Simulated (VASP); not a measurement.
# AlN in VASP: notebook

The runs below take AlN through single point, with r2SCAN.

Program: VASP 6.6.1. These are calculated values, not measurements. Logs are shortened: lines on timing, memory, paths and dates and some standing lists are left out, and cuts for length are marked.

**1. The cell of the first run**

The cell holds a slab with vacuum, 2 atoms: a = 3.160 Å, b = 3.160 Å, c = 28.000 Å, α = 90.00°, β = 90.00°, γ = 120.00°.

**2. Single point, r2SCAN**

The input, POSCAR:

```
AlN
1.0
    3.1600000000      0.0000000000      0.0000000000
   -1.5800000000      2.7366402759      0.0000000000
    0.0000000000      0.0000000000     28.0000000000
Al N
1 1
Direct
    0.3333333333      0.6666666667      0.5025535714
    0.6666666667      0.3333333333      0.4974464286
```

The input, INCAR.step1:

```
  ALGO = Normal
  DIPOL = 0.5 0.5 0.500
  EDIFF = 1E-5
  ENCUT = 580
  GGA = PE
  GGA_COMPAT = F
  IDIPOL = 3
  ISMEAR = 0
  LASPH = T
  LCHARG = F
  LDIPOL = T
  LREAL = F
  LWAVE = T
  NBANDS = 11
  NELM = 120
  NELMDL = -8
  PREC = Accurate
  SIGMA = 0.02
```

The input, INCAR.step2:

```
  ALGO = Normal
  DIPOL = 0.5 0.5 0.500
  EDIFF = 1E-6
  ENCUT = 580
  GGA_COMPAT = F
  IDIPOL = 3
  ISIF = 2
  ISMEAR = 0
  ISTART = 1
  LASPH = T
  LCHARG = T
  LDIPOL = T
  LELF = T
  LMIXTAU = T
  LREAL = F
  LVACPOTAV = T
  LVHAR = T
  LWAVE = F
  METAGGA = R2SCAN
  NBANDS = 11
  NELM = 120
  PREC = Accurate
  SIGMA = 0.02
```

The input, KPOINTS:

```
k-points
0
Gamma
  9 9 1
```

Potentials or basis: VASP PAW PBE potentials, release 64 (Al, N).

On the command line:

```sh
> cat potpaw_PBE.64/Al/POTCAR potpaw_PBE.64/N/POTCAR > POTCAR
> cp INCAR.step1 INCAR
> mpirun -np 1 vasp_std > vasp.out
> cp INCAR.step2 INCAR
> mpirun -np 1 vasp_std > vasp.out
```

OUTCAR:

```text
EDIFF = 1E-6
   ENCUT = 580
   ISIF = 2
   ISMEAR = 0
   ISTART = 1
   LASPH = T
   LREAL = F
   METAGGA = R2SCAN
   NELM = 120
   PREC = Accurate

 ion  position               nearest neighbor table
   1  0.333  0.667  0.503-   2 1.83   2 1.83   2 1.83
   2  0.667  0.333  0.497-   1 1.83   1 1.83   1 1.83

  LATTYP: Found a hexagonal cell.
 ALAT       =     3.1600000000
 C/A-ratio  =     8.8607594937

  Lattice vectors:

 A1 = (   3.1600000000,   0.0000000000,   0.0000000000)
 A2 = (  -1.5800000000,   2.7366402759,   0.0000000000)
 A3 = (   0.0000000000,   0.0000000000,  28.0000000000)

Analysis of symmetry for initial positions (statically):
=====================================================================
 Subroutine PRICEL returns:
 Original cell was already a primitive cell.

 Routine SETGRP: Setting up the symmetry group for a
 hexagonal supercell.

 Subroutine GETGRP returns: Found  6 space group operations
 (whereof  6 operations were pure point group operations)
 out of a pool of 24 trial point group operations.

The static configuration has the point symmetry C_3v.

Analysis of symmetry for dynamics (positions and initial velocities):
=====================================================================
 Subroutine PRICEL returns:
 Original cell was already a primitive cell.

 Routine SETGRP: Setting up the symmetry group for a
 hexagonal supercell.

 Subroutine GETGRP returns: Found  6 space group operations
 (whereof  6 operations were pure point group operations)
 out of a pool of 24 trial point group operations.

The dynamic configuration has the point symmetry C_3v.

 Subroutine INISYM returns: Found  6 space group operations
 (whereof  6 operations are pure point group operations),
 and found     1 'primitive' translations

----------------------------------------------------------------------------------------

                                     Primitive cell

  volume of cell :     242.1379

  direct lattice vectors                    reciprocal lattice vectors
     3.160000000  0.000000000  0.000000000     0.316455696  0.182705781  0.000000000
    -1.580000000  2.736640276  0.000000000     0.000000000  0.365411563  0.000000000
     0.000000000  0.000000000 28.000000000     0.000000000  0.000000000  0.035714286

  length of vectors
[... 78 lines left out ...]
   TEBEG  =    0.0;   TEEND  =   0.0 temperature during run
   PSTRESS=    0.0 pullay stress
   NELECT =       8.0000    total number of electrons
   NUPDOWN=      -1.0000    fix difference up-down
   EMIN   =  10.00;   EMAX   =-10.00  energy-range for DOS
   EFERMI =   0.00;   METHOD = LEGACY
   ISMEAR =     0;   SIGMA  =   0.02  broadening in eV -4-tet -1-fermi 0-gaus
   EFERMI_NEDOS =   21; number of points for ismear=-14 and -15
   IALGO  =     38    algorithm
   IMIX   =      4    mixing-type and parameters
     AMIX     =   0.40;   BMIX     =  1.00
     AMIX_MAG =   1.60;   BMIX_MAG =  1.00
  volume/ion in A,a.u.               =     121.07       817.01
  Fermi-wavevector in a.u.,A,eV,Ry     =   0.525312  0.992695  3.754563  0.275953
  Thomas-Fermi vector in A             =   1.545477
   LORBIT       =      0    0 simple, 1 ext, 2 COOP (PROOUT), +10 PAW based schemes
   METAGGA = R2SCAN    functional components
   LHFCALC =     F    Hartree Fock is set to
   AEXX    =    0.0000 exact exchange contribution
   IVDW    =     0    specifies the selected vdW correction
   LEPSILON=     F    determine dielectric tensor
   LRPA    =     F    only Hartree local field effects (RPA)
 non-spin polarized calculation
 Gauss-broadening in eV      SIGMA  =   0.02
  energy-cutoff  :      580.00
  volume of cell :      242.14
 maximum number of plane-waves:      7729
 NGX is ok and might be reduce to    28
   NGX = 13   NGY = 13   NGZ =109

 number of electron       8.0000000 magnetization

 dipolmoment           0.000000      0.000000     -0.051745 electrons x Angstroem

 Free energy of the ion-electron system (eV)
  ---------------------------------------------------
  ext. energy  EPLUGINS =         0.00000000
  ---------------------------------------------------
  free energy    TOTEN  =       -17.92697209 eV

  energy without entropy =      -17.92697209  energy(sigma->0) =      -17.92697209

 E-fermi :  -4.4489     XC(G=0):  -1.4542

 val. band max:       -4.5877558625   @ k =   0.3333   0.3333   0.0000
 cond. band min:      -1.4694851907   @ k =   0.0000   0.0000   0.0000
 fundamental gap:      3.1182706718
 Fermi energy:        -4.4489210342

 k-point     1 :       0.0000    0.0000    0.0000
  band No.  band energies     occupation
      1     -18.9388      2.00000
      2      -6.8578      2.00000
      3      -5.2974      2.00000
      4      -5.2974      2.00000
      5      -1.4695      0.00000
      6       0.5421      0.00000
      7       0.9082      0.00000
      8       1.4614      0.00000
      9       1.6531      0.00000
     10       2.3172      0.00000
     11       2.4860      0.00000
[... 141 lines left out ...]
 k-point    12 :       0.3333    0.3333    0.0000
  band No.  band energies     occupation
      1     -17.4615      2.00000
      2      -8.3899      2.00000
      3      -8.1559      2.00000
      4      -4.5878      2.00000
      5       1.6151      0.00000
      6       3.7050      0.00000
      7       4.3996      0.00000
      8       5.7022      0.00000
      9       6.0849      0.00000
     10       7.2142      0.00000
     11       7.3209      0.00000

------------------------ aborting loop because EDIFF is reached ----------------------------------------

  FORCE on cell =-STRESS in cart. coord.  units (eV):
  Direction    XX          YY          ZZ          XY          YZ          ZX
  --------------------------------------------------------------------------------------
  -------------------------------------------------------------------------------------
  Total       -2.0547781     -2.0547781     -0.1471810     -0.0000000      0.0000000     -0.0000000
  in kB      -13.5960479    -13.5960479     -0.9738669     -0.0000000      0.0000000     -0.0000000
  external PRESSURE =      -9.3886542 kB  Pullay stress =       0.0000000 kB

 VOLUME and BASIS-vectors are now :
 -----------------------------------------------------------------------------
  energy-cutoff  :      580.00
  volume of cell :      242.14
      direct lattice vectors                 reciprocal lattice vectors
     3.160000000  0.000000000  0.000000000     0.316455696  0.182705781  0.000000000
    -1.580000000  2.736640276  0.000000000     0.000000000  0.365411563  0.000000000
     0.000000000  0.000000000 28.000000000     0.000000000  0.000000000  0.035714286

 POSITION                                       TOTAL-FORCE (eV/Angst)
 -----------------------------------------------------------------------------------
     -0.00000      1.82443     14.07150        -0.000000     -0.000000     -0.990726
      1.58000      0.91221     13.92850         0.000000      0.000000      0.990726
 -----------------------------------------------------------------------------------
    total drift:                                0.000000      0.000000      0.000154

  FREE ENERGIE OF THE ION-ELECTRON SYSTEM (eV)
  ---------------------------------------------------
  free  energy   TOTEN  =       -17.9269720897 eV

  energy  without entropy=      -17.9269720897  energy(sigma->0) =      -17.92697209

 vacuum level on the upper side and lower side of the slab         0.448         1.531
```

Run time: 2.9 min. Hardware: 1 thread of Intel Xeon 6975P-C (Granite Rapids), shared host; peak memory 0.46 GiB.

Results:

| Item | Value |
| --- | --- |
| Free energy | -17.9270 eV |
| Largest force | 0.991 eV/Å |
| Band gap on the k mesh | 3.12 eV (least direct gap 3.83 eV) |

Forces in eV/Å, atoms in the order of the input:
```
Al   0.000  0.000 -0.991
N    0.000  0.000  0.991
```

Levels at points of the mesh, in eV from the valence-band top:
| k point | band 1 | band 2 | band 3 | band 4 | band 5 | band 6 | band 7 | band 8 | band 9 |
| --- | --- | --- | --- | --- | --- | --- | --- | --- | --- |
| (0.00, 0.00, 0.00) | -14.35 | -2.27 | -0.71 | -0.71 | 3.12 | 5.13 | 5.50 | 6.05 | 6.24 |

Caveat: the PAW data sets were made with another functional, which shifts forces and pressure a little.

**3. Single point, r2SCAN**

The input, POSCAR:

```
AlN
1.0
    3.1600000000      0.0000000000      0.0000000000
   -1.5800000000      2.7366402759      0.0000000000
    0.0000000000      0.0000000000     28.0000000000
Al N
1 1
Direct
    0.3333333333      0.6666666667      0.5076607143
    0.6666666667      0.3333333333      0.4923392857
```

INCAR.step1 is that of step 2.

INCAR.step2: that of step 2 with these lines changed.

```diff
@@ -10,9 +10,6 @@
   LASPH = T
-  LCHARG = T
+  LCHARG = F
   LDIPOL = T
-  LELF = T
   LMIXTAU = T
   LREAL = F
-  LVACPOTAV = T
-  LVHAR = T
   LWAVE = F
```

KPOINTS is that of step 2.

Potentials or basis: VASP PAW PBE potentials, release 64 (Al, N).

On the command line:

```sh
> cat potpaw_PBE.64/Al/POTCAR potpaw_PBE.64/N/POTCAR > POTCAR
> cp INCAR.step1 INCAR
> mpirun -np 1 vasp_std > vasp.out
> cp INCAR.step2 INCAR
> mpirun -np 1 vasp_std > vasp.out
```

OUTCAR:

```text
EDIFF = 1E-6
   ENCUT = 580
   ISIF = 2
   ISMEAR = 0
   ISTART = 1
   LASPH = T
   LREAL = F
   METAGGA = R2SCAN
   NELM = 120
   PREC = Accurate

 ion  position               nearest neighbor table
   1  0.333  0.667  0.508-   2 1.87   2 1.87   2 1.87
   2  0.667  0.333  0.492-   1 1.87   1 1.87   1 1.87

  LATTYP: Found a hexagonal cell.
 ALAT       =     3.1600000000
 C/A-ratio  =     8.8607594937

  Lattice vectors:

 A1 = (   3.1600000000,   0.0000000000,   0.0000000000)
 A2 = (  -1.5800000000,   2.7366402759,   0.0000000000)
 A3 = (   0.0000000000,   0.0000000000,  28.0000000000)

Analysis of symmetry for initial positions (statically):
=====================================================================
 Subroutine PRICEL returns:
 Original cell was already a primitive cell.

 Routine SETGRP: Setting up the symmetry group for a
 hexagonal supercell.

 Subroutine GETGRP returns: Found  6 space group operations
 (whereof  6 operations were pure point group operations)
 out of a pool of 24 trial point group operations.

The static configuration has the point symmetry C_3v.

Analysis of symmetry for dynamics (positions and initial velocities):
=====================================================================
 Subroutine PRICEL returns:
 Original cell was already a primitive cell.

 Routine SETGRP: Setting up the symmetry group for a
 hexagonal supercell.

 Subroutine GETGRP returns: Found  6 space group operations
 (whereof  6 operations were pure point group operations)
 out of a pool of 24 trial point group operations.

The dynamic configuration has the point symmetry C_3v.

 Subroutine INISYM returns: Found  6 space group operations
 (whereof  6 operations are pure point group operations),
 and found     1 'primitive' translations

----------------------------------------------------------------------------------------

                                     Primitive cell

  volume of cell :     242.1379

[... 107 lines left out ...]
 Gauss-broadening in eV      SIGMA  =   0.02
  energy-cutoff  :      580.00
  volume of cell :      242.14
 maximum number of plane-waves:      7729
 NGX is ok and might be reduce to    28
   NGX = 13   NGY = 13   NGZ =109

 number of electron       8.0000000 magnetization

 dipolmoment           0.000000      0.000000     -0.134824 electrons x Angstroem

 Free energy of the ion-electron system (eV)
  ---------------------------------------------------
  ext. energy  EPLUGINS =         0.00000000
  ---------------------------------------------------
  free energy    TOTEN  =       -17.36778522 eV

  energy without entropy =      -17.36778522  energy(sigma->0) =      -17.36778522

 E-fermi :  -4.6515     XC(G=0):  -1.4936

 val. band max:       -4.8080389540   @ k =   0.3333   0.3333   0.0000
 cond. band min:      -2.5031488992   @ k =   0.0000   0.0000   0.0000
 fundamental gap:      2.3048900548
 Fermi energy:        -4.6515392792

 k-point     1 :       0.0000    0.0000    0.0000
  band No.  band energies     occupation
      1     -18.9822      2.00000
      2      -7.3877      2.00000
      3      -5.1342      2.00000
      4      -5.1342      2.00000
      5      -2.5031      0.00000
      6      -0.2735      0.00000
      7       0.2366      0.00000
      8       1.0967      0.00000
      9       2.0732      0.00000
     10       2.5937      0.00000
     11       2.7987      0.00000
[... 141 lines left out ...]
 k-point    12 :       0.3333    0.3333    0.0000
  band No.  band energies     occupation
      1     -17.5234      2.00000
      2      -8.3452      2.00000
      3      -8.0817      2.00000
      4      -4.8080      2.00000
      5       0.1501      0.00000
      6       1.9963      0.00000
      7       4.3598      0.00000
      8       5.6972      0.00000
      9       6.2712      0.00000
     10       6.3445      0.00000
     11       6.4813      0.00000

------------------------ aborting loop because EDIFF is reached ----------------------------------------

 vacuum level on the upper side and lower side of the slab       (xc-potential included)        -1.384         1.388

  FORCE on cell =-STRESS in cart. coord.  units (eV):
  Direction    XX          YY          ZZ          XY          YZ          ZX
  --------------------------------------------------------------------------------------
  -------------------------------------------------------------------------------------
  Total       -2.5369486     -2.5369486     -1.2494033     -0.0000000      0.0000000      0.0000000
  in kB      -16.7864714    -16.7864714     -8.2670467     -0.0000000      0.0000000      0.0000000
  external PRESSURE =     -13.9466632 kB  Pullay stress =       0.0000000 kB

 VOLUME and BASIS-vectors are now :
 -----------------------------------------------------------------------------
  energy-cutoff  :      580.00
  volume of cell :      242.14
      direct lattice vectors                 reciprocal lattice vectors
     3.160000000  0.000000000  0.000000000     0.316455696  0.182705781  0.000000000
    -1.580000000  2.736640276  0.000000000     0.000000000  0.365411563  0.000000000
     0.000000000  0.000000000 28.000000000     0.000000000  0.000000000  0.035714286

 POSITION                                       TOTAL-FORCE (eV/Angst)
 -----------------------------------------------------------------------------------
     -0.00000      1.82443     14.21450        -0.000000      0.000000     -2.912426
      1.58000      0.91221     13.78550         0.000000      0.000000      2.912426
 -----------------------------------------------------------------------------------
    total drift:                               -0.000001      0.000001     -0.000066

  FREE ENERGIE OF THE ION-ELECTRON SYSTEM (eV)
  ---------------------------------------------------
  free  energy   TOTEN  =       -17.3677852215 eV

  energy  without entropy=      -17.3677852215  energy(sigma->0) =      -17.36778522

 vacuum level on the upper side and lower side of the slab        -0.396         2.426
```

OSZICAR.step1:

```text
N       E                     dE             d eps       ncg     rms          rms(c)
DAV:   1     0.651183112277E+02    0.65118E+02   -0.25336E+03   264   0.500E+02
DAV:   2    -0.470084874024E+01   -0.69819E+02   -0.60258E+02   417   0.973E+01
DAV:   3    -0.165983314556E+02   -0.11897E+02   -0.11860E+02   346   0.558E+01
[... 16 lines left out ...]
DAV:  20    -0.133048641981E+02   -0.18889E-03   -0.26828E-05   306   0.179E-02    0.434E-03
DAV:  21    -0.133048989876E+02   -0.34790E-04   -0.42178E-06   304   0.851E-03    0.147E-03
DAV:  22    -0.133049395102E+02   -0.40523E-04   -0.40356E-06   299   0.576E-03    0.623E-04
DAV:  23    -0.133049500012E+02   -0.10491E-04   -0.30717E-07   329   0.163E-03    0.661E-04
DAV:  24    -0.133049584100E+02   -0.84088E-05   -0.19637E-07   311   0.158E-03
   1 F= -.13304958E+02 E0= -.13304958E+02  d E =-.204208E-17
```

Wall time 2.6 min (1 thread of Intel Xeon 6975P-C (Granite Rapids), shared host); peak memory 0.45 GiB.

What came out:

```yaml
Free_energy: -17.3678 eV
Largest_force: 2.912 eV/Å
Band_gap_on_the_k_mesh: 2.30 eV (least direct gap 2.63 eV)
```

Forces in eV/Å, atoms in the order of the input:
```
Al   0.000  0.000 -2.912
N    0.000  0.000  2.912
```

Levels at points of the mesh, in eV from the valence-band top:
```tsv
k point	band 2	band 3	band 4	band 5	band 6	band 7
(0.00, 0.00, 0.00)	-2.58	-0.33	-0.33	2.30	4.53	5.04
```

Caveat: the PAW data sets were made with another functional, which shifts forces and pressure a little.

**4. Single point, r2SCAN**

The input, POSCAR:

```
AlN
1.0
    3.1600000000      0.0000000000      0.0000000000
   -1.5800000000      2.7366402759      0.0000000000
    0.0000000000      0.0000000000     28.0000000000
Al N
1 1
Direct
    0.3333333333      0.6666666667      0.5127500000
    0.6666666667      0.3333333333      0.4872500000
```

The input, INCAR.step1:

```
SYSTEM = AlN
PREC     = Accurate       ! precision mode
ENCUT    = 580            ! plane-wave cutoff, eV
ISMEAR   = 0              ! smearing method
SIGMA    = 0.02           ! smearing width, eV
LREAL    = .FALSE.        ! projectors in reciprocal space
LASPH    = .TRUE.         ! aspherical terms in the spheres
NELM     = 120            ! most SCF steps
LDIPOL   = .TRUE.       
IDIPOL   = 3            
DIPOL    = 0.5 0.5 0.500
NBANDS   = 11             ! bands
GGA      = PE             ! functional
ALGO     = Normal         ! electronic algorithm
EDIFF    = 1E-5           ! SCF threshold, eV
LWAVE    = .TRUE.         ! write WAVECAR
LCHARG   = .FALSE.        ! write CHGCAR
GGA_COMPAT= .FALSE.      
NELMDL   = -8
```

The input, INCAR.step2:

```
SYSTEM = AlN
PREC     = Accurate       ! precision mode
ENCUT    = 580            ! plane-wave cutoff, eV
EDIFF    = 1E-6           ! SCF threshold, eV
ISMEAR   = 0              ! smearing method
SIGMA    = 0.02           ! smearing width, eV
LREAL    = .FALSE.        ! projectors in reciprocal space
LASPH    = .TRUE.         ! aspherical terms in the spheres
NELM     = 120            ! most SCF steps
ALGO     = Normal         ! electronic algorithm
ISIF     = 2              ! what is computed and relaxed
LWAVE    = .FALSE.        ! write WAVECAR
LCHARG   = .FALSE.        ! write CHGCAR
LDIPOL   = .TRUE.       
IDIPOL   = 3            
DIPOL    = 0.5 0.5 0.500
METAGGA  = R2SCAN         ! meta-GGA
LMIXTAU  = .TRUE.       
NBANDS   = 11             ! bands
ISTART   = 1            
GGA_COMPAT= .FALSE.
```

The input, KPOINTS:

```
Automatic mesh
0
G
  9 9 1
  0 0 0
```

On the command line:

```sh
> cat potpaw_PBE.64/Al/POTCAR potpaw_PBE.64/N/POTCAR > POTCAR
> cp INCAR.step1 INCAR
> mpirun -np 1 vasp_std > vasp.out
> cp INCAR.step2 INCAR
> mpirun -np 1 vasp_std > vasp.out
```

Wall time 2.5 min (1 thread of Intel Xeon 6975P-C (Granite Rapids), shared host); peak memory 0.45 GiB.

The run converged. Its results:

```
Free energy            : -16.2593 eV
Largest force          : 4.885 eV/Å
Band gap on the k mesh : 1.26 eV
```

Forces on the atoms (eV/Å):
```
Al   0.000  0.000 -4.885
N    0.000  0.000  4.885
```

Levels at points of the mesh, in eV from the valence-band top:
| k point | band 2 | band 3 | band 4 | band 5 | band 6 | band 7 |
| --- | --- | --- | --- | --- | --- | --- |
| (0.00, 0.00, 0.00) | -3.52 | 0.00 | 0.00 | 1.26 | 3.83 | 4.36 |

Caveat: the PAW data sets were made with another functional, which shifts forces and pressure a little.

**5. Summary**

```csv
cell,gap on the mesh (eV),largest force (eV/Å)
"as given, atomic positions A",3.12,0.99
"as given, atomic positions B",2.30,2.91
"as given, atomic positions C",1.26,4.89
```

Alike in all rows: task single point; level r2SCAN; potentials or basis VASP PAW PBE potentials, release 64 (Al, N); no spin polarisation; k mesh 9 × 9 × 1; cutoff (eV) 580; smearing gaussian 0.02 eV.

Caveats: the PAW data sets were made with another functional, which shifts forces and pressure a little.

Total energies depend on the potentials used, so only differences within one code and one set of settings carry meaning.
